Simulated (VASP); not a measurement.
# Sm (Im-3m) in VASP: further runs, part 2 of 2

VASP 6.6.1. Earlier steps stand in the parts before.

## 5. Single point, PBE+U, collinear spin, ferromagnetic start

This run uses another cell than the first one, of 49.74 Å³/atom.

INCAR

```
SYSTEM = Sm
PREC = Accurate
ENCUT = 600
EDIFF = 1E-6
ISMEAR = 0
SIGMA = 0.05
LREAL = .FALSE.
LASPH = .TRUE.
NELM = 200
ALGO = Normal
ISIF = 2
LWAVE = .FALSE.
LCHARG = .FALSE.
ISPIN = 2
MAGMOM = 6.82
LORBIT = 11
LMAXMIX = 6
LDAU = .TRUE.
LDAUTYPE = 2
LDAUL = 3
LDAUU = 6
LDAUJ = 0
LDAUPRINT = 1
GGA = PE
NBANDS = 18
GGA_COMPAT = .FALSE.
```

KPOINTS

```
regular mesh
0
G
  6 6 6
  0 0 0
```

POSCAR

```
Sm
1.0
   -2.3167709880      2.3167709880      2.3167709880
    2.3167709880     -2.3167709880      2.3167709880
    2.3167709880      2.3167709880     -2.3167709880
Sm
1
Direct
    0.0000000000      0.0000000000      0.0000000000
```

Potentials or basis: VASP PAW PBE potentials, release 64 (Sm).

Run with:

```
$ cat potpaw_PBE.64/Sm/POTCAR > POTCAR
$ mpirun -np 1 vasp_std > vasp.out
```

OUTCAR:

```text
SYSTEM = Sm
   PREC = Accurate
   ENCUT = 600
   EDIFF = 1E-6
   ISMEAR = 0
   LREAL = .FALSE.
   LASPH = .TRUE.
   NELM = 200
   ISIF = 2
   ISPIN = 2
   LORBIT = 11
   GGA = PE

 ion  position               nearest neighbor table
   1  0.000  0.000  0.000-

  LATTYP: Found a body centered cubic cell.
 ALAT       =     4.6335419760

  Lattice vectors:

 A1 = (  -2.3167709880,   2.3167709880,   2.3167709880)
 A2 = (   2.3167709880,  -2.3167709880,   2.3167709880)
 A3 = (   2.3167709880,   2.3167709880,  -2.3167709880)

Analysis of symmetry for initial positions (statically):
=====================================================================
 Subroutine PRICEL returns:
 Original cell was already a primitive cell.

 Routine SETGRP: Setting up the symmetry group for a
 body centered cubic supercell.

 Subroutine GETGRP returns: Found 48 space group operations
 (whereof 48 operations were pure point group operations)
 out of a pool of 48 trial point group operations.

The static configuration has the point symmetry O_h .

Analysis of symmetry for dynamics (positions and initial velocities):
[... 552 lines left out ...]

 spin component 2

 k-point     1 :       0.0000    0.0000    0.0000
  band No.  band energies     occupation
      1     -35.6725      1.00000
      2     -15.9185      1.00000
      3     -15.9185      1.00000
      4     -15.9185      1.00000
      5      -1.5689      1.00000
      6       4.1856      0.00000
[... 313 lines left out ...]
      5       1.6293      0.08883
      6       1.6293      0.08883
[... 10 lines left out ...]
     17       9.4622      0.00000
     18       9.4631      0.00000

------------------------ aborting loop because EDIFF is reached ----------------------------------------

  FORCE on cell =-STRESS in cart. coord.  units (eV):
  Direction    XX          YY          ZZ          XY          YZ          ZX
  --------------------------------------------------------------------------------------
  -------------------------------------------------------------------------------------
  Total       -0.5882095     -0.5882095     -0.5882095      0.0000000      0.0000000      0.0000000
  in kB      -18.9466877    -18.9466877    -18.9466877      0.0000000      0.0000000      0.0000000
  external PRESSURE =     -18.9466877 kB  Pullay stress =       0.0000000 kB

 VOLUME and BASIS-vectors are now :
 -----------------------------------------------------------------------------
  energy-cutoff  :      600.00
  volume of cell :       49.74
      direct lattice vectors                 reciprocal lattice vectors
    -2.316770988  2.316770988  2.316770988     0.000000000  0.215817620  0.215817620
     2.316770988 -2.316770988  2.316770988     0.215817620  0.000000000  0.215817620
     2.316770988  2.316770988 -2.316770988     0.215817620  0.215817620  0.000000000

 POSITION                                       TOTAL-FORCE (eV/Angst)
 -----------------------------------------------------------------------------------
      0.00000      0.00000      0.00000         0.000000      0.000000     -0.000000
 -----------------------------------------------------------------------------------
    total drift:                                0.000000      0.000000      0.000000

  FREE ENERGIE OF THE ION-ELECTRON SYSTEM (eV)
  ---------------------------------------------------
  free  energy   TOTEN  =        -6.6920608649 eV

  energy  without entropy=       -6.6775046611  energy(sigma->0) =       -6.68478276

 total charge

# of ion       s       p       d       f       tot
--------------------------------------------------
    1        2.068   5.652   0.239   5.690  13.648

 magnetization (x)

# of ion       s       p       d       f       tot
--------------------------------------------------
    1       -0.012  -0.076   0.142   5.690   5.744
```

It took 59 s on 1 thread of AMD EPYC (Zen 3), shared host; peak memory 0.19 GiB.

What came out:

* Free energy: -6.6921 eV
* Pressure: -1.9 GPa
* Net moment: 6.53 μB per cell
* Site moments: Sm +5.74 μB
* Valence electrons inside the program's atomic spheres: Sm 13.65

Levels at points of the mesh, in eV from the Fermi level:
Spin up:
```tsv
k point	band 9	band 10	band 11	band 12	band 13	band 14
(0.00, 0.00, 0.00)	-2.51	-0.11	-0.11	-0.11	1.71	1.71
(0.50, 0.00, 0.00)	-1.51	-0.08	-0.06	0.02	0.50	0.61
(0.50, 0.50, 0.50)	-0.87	-0.87	0.07	0.07	0.07	4.25
```
Spin down:
```csv
k point,band 2,band 3,band 4,band 5,band 6,band 7,band 8,band 9
"(0.00, 0.00, 0.00)",-17.50,-17.50,-17.50,-3.15,2.60,2.60,2.60,4.30
"(0.50, 0.00, 0.00)",-17.87,-17.62,-17.50,-0.66,1.35,1.43,4.12,4.85
"(0.50, 0.50, 0.50)",-17.76,-17.76,-17.76,0.05,0.05,4.82,4.82,4.82
```

Eigenvalues of the final occupation matrices:
```
    site  spin  trace                         eigenvalues
site 1 f     1   5.70  0.59 0.59 0.59 0.98 0.98 0.98 0.98
site 1 f     2   0.00  0.00 0.00 0.00 0.00 0.00 0.00 0.00
```

Caveat: the magnetic or orbital state may not be the lowest; spin-orbit coupling is left out, which moves the levels of the heavy elements.

## 6. Summary

| cell | k mesh | gap on the mesh (eV) | pressure (GPa) | moment (μB) |
| --- | --- | --- | --- | --- |
| a = 3.910 Å, angles 109.5°, 1 atom | 8 × 8 × 8 | none | -1.1 | 6.45 |
| a = 3.958 Å, angles 109.5°, 1 atom | 6 × 6 × 6 | none | -1.7 | 6.52 |
| a = 4.004 Å, angles 109.5°, 1 atom | 6 × 6 × 6 | none | -1.8 | 6.53 |
| a = 4.013 Å, angles 109.5°, 1 atom | 6 × 6 × 6 | none | -1.9 | 6.53 |

Alike in all rows: task single point; level PBE+U; potentials or basis VASP PAW PBE potentials, release 64 (Sm); spin collinear, ferromagnetic start; Sm f U = 6.0 eV; cutoff (eV) 600; smearing gaussian 0.05 eV.

Caveats: the magnetic or orbital state may not be the lowest; spin-orbit coupling is left out, which moves the levels of the heavy elements.

Total energies depend on the potentials used, so only differences within one code and one set of settings carry meaning.
